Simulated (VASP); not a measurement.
Set up this calculation in VASP 6.6.1, as the native input.

| Item | Value |
| --- | --- |
| Task | single point |
| Functional | PBEsol |
| Potentials or basis | VASP PAW PBE potentials, release 64 (Ti_sv, C) |
| Cutoff | 520 eV |
| k mesh | 15 × 15 × 3 |
| Occupations | gaussian, width 0.15 eV |
| Spin | no spin polarisation |
| Dipole correction | no |
| Further INCAR settings | ALGO = Normal; EDIFF = 1e-06; NBANDS = 55 |

The structure of Ti3C2 lies in POSCAR:

```
Ti3C2
1.0
   -3.0420899207      0.0000000000      0.0000000000
   -1.5210449603     -2.6345271519      0.0000000000
    0.0000000000      0.0000000000     14.9846493960
Ti C
6 4
Direct
    0.3333333333      0.3333333333      0.8437914613
    0.6666666667      0.6666666667      0.3437914613
    0.6666666667      0.6666666667      0.1562085387
    0.3333333333      0.3333333333      0.6562085387
    0.0000000000      0.0000000000      0.0000000000
    0.0000000000      0.0000000000      0.5000000000
    0.6666666667      0.6666666667      0.9143810529
    0.3333333333      0.3333333333      0.4143810529
    0.6666666667      0.6666666667      0.5856189471
    0.3333333333      0.3333333333      0.0856189471
```

These files were run (other wordings do the same):

INCAR

```
  PREC = Accurate
  ENCUT = 520
  EDIFF = 1E-6
  ISMEAR = 0
  SIGMA = 0.15
  LREAL = F
  LASPH = T
  NELM = 60
  ALGO = Normal
  ISIF = 2
  LWAVE = F
  LCHARG = F
  GGA = PS
  NBANDS = 55
```

KPOINTS

```
regular mesh
0
Gamma
  15 15 3
```

Potentials or basis: VASP PAW PBE potentials, release 64 (Ti_sv, C).

The run is started by

```bash
$ cat potpaw_PBE.64/Ti_sv/POTCAR potpaw_PBE.64/C/POTCAR > POTCAR
$ mpirun -np 1 vasp_std > vasp.out
```

Results of the run:

```yaml
Pressure: 0.2 GPa
Largest_force: 0.005 eV/Å
Band_gap_on_the_k_mesh: zero (bands 44 and 45 overlap by 0.59 eV)
```

Caveat: the PAW data sets were made with another functional, which shifts forces and pressure a little.

Run time: 7.6 min on 1 thread of Intel Xeon 8481C (shared host), peak memory 0.41 GiB.
